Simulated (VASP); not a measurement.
Here is a VASP 6.6.1 calculation.

The input INCAR:

```
PREC     = Accurate       # precision mode
ENCUT    = 690            # plane-wave cutoff, eV
EDIFF    = 1E-6           # SCF threshold, eV
ISMEAR   = -1             # smearing method
SIGMA    = 0.05           # smearing width, eV
LREAL    = False          # projectors in reciprocal space
LASPH    = True           # aspherical terms in the spheres
NELM     = 200            # most SCF steps
ALGO     = Normal         # electronic algorithm
ISIF     = 2              # what is computed and relaxed
LWAVE    = False          # write WAVECAR
LCHARG   = True           # write CHGCAR
ISPIN    = 2              # spin polarisation
MAGMOM   = 1 1 1 0        # initial moments
LORBIT   = 11             # projections on sites
LMAXMIX  = 4              # l up to which the mixer works
GGA      = PE             # functional
LELF     = True           # ELF
LVHAR    = True         
NBANDS   = 41             # bands
GGA_COMPAT= False
```

The input KPOINTS:

```
Automatic mesh
0
Gamma
  8 8 8
```

POSCAR

```
SiNi3
1.0
    3.5420000000      0.0000000000      0.0000000000
    0.0000000000      3.5420000000      0.0000000000
    0.0000000000      0.0000000000      3.5420000000
Ni Si
3 1
Direct
    0.5000000000      0.5000000000      0.0000000000
    0.5000000000      0.0000000000      0.5000000000
    0.0000000000      0.5000000000      0.5000000000
    0.0000000000      0.0000000000      0.0000000000
```

Potentials or basis: VASP PAW PBE potentials, release 64 (Ni_sv_GW, Si).

The run is started by

```sh
$ cat potpaw_PBE.64/Ni_sv_GW/POTCAR potpaw_PBE.64/Si/POTCAR > POTCAR
$ mpirun -np 1 vasp_std > vasp.out
```

**Question.** Estimate the net moment.

**Answer.** 0.00 μB per cell.

**Question.** Predict the pressure.

**Answer.** -6.7 GPa.

Caveat: the cell stands under tension; the moments typed at the start vanished in this run.

Cost: the PBE single point behind this (4 atoms in its input) took 6.4 min of wall time on one MPI rank of Intel Xeon Platinum 8259CL (Skylake/Cascade Lake). The host was shared with other jobs, which can slow a run.
